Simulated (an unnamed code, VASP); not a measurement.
Ga2AgAs2: VASP beside the unnamed code

File INCAR:

```
PREC = Accurate ; ENCUT = 520
EDIFF = 1E-6 ; ISMEAR = 0
SIGMA = 0.05 ; LREAL = False
LASPH = True ; NELM = 150
ALGO = Normal ; ISIF = 2
LWAVE = False ; LCHARG = False
ISPIN = 2 ; MAGMOM = 0 0 0 0 1
LORBIT = 11 ; LMAXMIX = 4
LDIPOL = True ; IDIPOL = 3
DIPOL = 0.5 0.5 0.329 ; GGA = PE
IVDW = 12 ; NBANDS = 36
```

KPOINTS

```
regular mesh
0
Gamma
  7 7 1
```

Contents of POSCAR:

```
Ga2AgAs2
1.0
    4.0137031117      0.0000000000      0.0000000000
    0.0000000000      4.0137031117      0.0000000000
    0.0000000000      0.0000000000     21.6700524369
As Ga Ag
2 2 1
Direct
    0.0000000000      0.5000000000      0.1845865400
    0.5000000000      0.0000000000      0.3212717630
    0.5000000000      0.5000000000      0.2500713074
    0.0000000000      0.0000000000      0.3862497546
    0.2500000000      0.5000000000      0.5016163421
```

Input for the unnamed code:

```yaml
crystal:
  lattice:
    - [4.0137031117, 0.0, 0.0]
    - [0.0, 4.0137031117, 0.0]
    - [0.0, 0.0, 21.6700524369]
  atoms:
    - { symbol: As, position: [0.0, 0.5, 0.18458654] }
    - { symbol: Ga, position: [0.5, 0.5, 0.2500713074] }
    - { symbol: As, position: [0.5, 0.0, 0.321271763] }
    - { symbol: Ga, position: [0.0, 0.0, 0.3862497546] }
    - { symbol: Ag, position: [0.25, 0.5, 0.5016163421], spin: 1.0 }
basis:
  ecutwfc: 420
kpoints:
  mp_grid: { grid: [7, 7, 1] }
hamiltonian:
  xc: pbe
  pseudopotentials: { kind: paw, paw: { folder: soft_1 } }
  dispersion: d3bj
scf:
  occupations: { method: gaussian, width: 0.05 }
output:
  forces: true
  eigenvalues: true
  populations: true
magnetization:
  spin_polarized: true
efield:
  axis: 3
  dipole_correction: true
  ramp_width: 0.04
```

Alike in both runs: task single point; functional PBE; dispersion D3(BJ); k mesh 7 × 7 × 1; occupations gaussian, width 0.05 eV; collinear spin.

|  | VASP | unnamed code |
| --- | --- | --- |
| version | VASP 6.6.1 | unnamed code |
| potentials or method | VASP PAW PBE potentials, release 64 (As, Ga_d, Ag) | scalar-relativistic, plane waves, PAW |
| plane-wave cutoff (eV) | 520 | 420 |
| valence electrons in the cell | 47 | 75 |

The unnamed code gave:

```
gap on the k mesh at the Fermi level (eV)                     : none
rms of the force components (eV/Å)                            : 0.239
net moment per atom (μB)                                      : 0.03
size of the moment on the site where the two differ most (μB) : 0.05
```

Q: Which values does VASP return?

A: gap on the k mesh at the Fermi level (eV): none; rms of the force components (eV/Å): 0.241; net moment per atom (μB): 0.03; size of the moment on the site where the two differ most (μB): 0.05.

Site moments also hang on the region over which each program counts them. A gap of «none» marks a metal or a gap that the smearing closes. VASP's potentials hold 47 valence electrons a cell and the unnamed code's 75, so a difference there can come from the potentials and not from the codes.

Run times:

- unnamed code: 156 s of wall time on 1 thread of an Arm Neoverse N1, started by `dft run input.yaml --threads 1 --pin off --max-ram 3072MiB --backend cpu --events-out ev --progress --plain --runs-dir out`.

Each time is that of a single run on a host shared with other jobs, which can slow it. A run may also have computed things that aren't shown. The unnamed code was a development build.
